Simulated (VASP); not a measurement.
Write the native input for VASP 6.6.1 that does the following.

* Task: single point
* Functional: PBE
* Potentials or basis: VASP PAW PBE potentials, release 64 (Ni)
* Cutoff: 600 eV
* k mesh: 13 × 13 × 13
* Occupations: fermi-dirac, width 0.1 eV
* Spin: no spin polarisation
* Dipole correction: no
* Further INCAR settings: ALGO = Normal; EDIFF = 1e-06; NBANDS = 11

The structure of Ni lies in POSCAR:

```
Ni
1.0
    0.0000000000      1.7935000000      1.7935000000
    1.7935000000      0.0000000000      1.7935000000
    1.7935000000      1.7935000000      0.0000000000
Ni
1
Direct
    0.0000000000      0.0000000000      0.0000000000
```

The input as run:

INCAR

```
SYSTEM = Ni
ALGO = Normal
EDIFF = 1E-6
ENCUT = 600
GGA = PE
GGA_COMPAT = .False.
ISIF = 2
ISMEAR = -1
LASPH = .True.
LCHARG = .False.
LREAL = .False.
LWAVE = .False.
NBANDS = 11
NELM = 120
PREC = Accurate
SIGMA = 0.1
```

KPOINTS

```
k-points
0
Gamma
  13 13 13
  0 0 0
```

Potentials or basis: VASP PAW PBE potentials, release 64 (Ni).

Launch:

```console
$ cat potpaw_PBE.64/Ni/POTCAR > POTCAR
$ mpirun -np 1 vasp_std > vasp.out
```

Results of the run:

The pressure is -10.4 GPa. The band gap on the k mesh is zero (band 5 reaches 8.50 eV, above the bottom of band 6 at 7.64 eV).

Caveat: the run has no spin polarisation.

Run time: 25 s on 1 thread of Intel Xeon 8259CL (shared host), peak memory 0.13 GiB.
